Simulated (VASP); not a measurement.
Runs of VASP 6.6.1 on Fe. The structure is that of space group P6_3/mmc (No. 194), or close to it. The cells are those of the table. This isn't the form of Fe at room conditions, which is bcc.

```csv
task,level,potentials or basis,cell,cutoff (eV),gap on the mesh (eV),pressure (GPa)
single point,LDA,"VASP PAW LDA potentials, release 64 (Fe)","a = 2.401, b = 2.401, c = 3.790 Å, angles 90.0, 90.0, 120.0°, 2 atoms",520,none,3.0
electric field gradients,PBE,"VASP PAW PBE potentials, release 64 (Fe)","a = 2.434, b = 2.434, c = 3.765 Å, angles 90.0, 90.0, 120.0°, 2 atoms",520,none,17.5
electric field gradients,PBE,"VASP PAW PBE potentials, release 64 (Fe)","a = 2.434, b = 2.434, c = 3.804 Å, angles 90.0, 90.0, 120.0°, 2 atoms",520,none,13.7
electric field gradients,PBE,"VASP PAW PBE potentials, release 64 (Fe)","a = 2.483, b = 2.483, c = 3.842 Å, angles 90.0, 90.0, 120.0°, 2 atoms",520,none,-1.7
single point,PBE,"VASP PAW PBE potentials, release 64 (Fe)","a = 2.434, b = 2.434, c = 3.919 Å, angles 90.0, 90.0, 120.0°, 2 atoms",600,none,(b)
single point,PBE,"VASP PAW PBE potentials, release 64 (Fe)","a = 2.361, b = 2.361, c = 3.842 Å, angles 90.0, 90.0, 120.0°, 2 atoms",600,none,(a)
single point,PBE,"VASP PAW PBE potentials, release 64 (Fe)","a = 2.434, b = 2.434, c = 3.880 Å, angles 90.0, 90.0, 120.0°, 2 atoms",600,none,6.8
single point,PBE,"VASP PAW PBE potentials, release 64 (Fe)","a = 2.434, b = 2.434, c = 3.957 Å, angles 90.0, 90.0, 120.0°, 2 atoms",600,none,0.9
electric field gradients,PBE,"VASP PAW PBE potentials, release 64 (Fe)","a = 2.434, b = 2.434, c = 3.957 Å, angles 90.0, 90.0, 120.0°, 2 atoms",520,none,0.9
electric field gradients,PBE,"VASP PAW PBE potentials, release 64 (Fe)","a = 2.434, b = 2.434, c = 3.727 Å, angles 90.0, 90.0, 120.0°, 2 atoms",520,none,21.7
single point,PBE,"VASP PAW PBE potentials, release 64 (Fe)","a = 2.434, b = 2.434, c = 3.804 Å, angles 90.0, 90.0, 120.0°, 2 atoms",600,none,13.6
```

Alike in all rows: no spin polarisation; k mesh 17 × 17 × 10; smearing fermi-dirac 0.08 eV.

Estimate the missing entries.

(a) 33.4; (b) 3.7.

Caveats: the run has no spin polarisation; the cell stands under pressure (at least some runs).

A gap of «none» marks levels without a gap at the run's occupations.

Timing: 11 timed runs behind this (inputs of 2 atoms) took 31 to 71 s of wall time each (median 32 s), on one MPI rank of AMD EPYC 7R13 (Zen 3) or AMD EPYC 9R45 (Zen 5). Among them: PBE single point (5 runs), 31 to 32 s each; LDA single point, 71 s. Launch command: `mpirun -np 1 vasp_std > vasp.out`. Each time covers all that its run computed. The hosts were shared, so the times are rough.
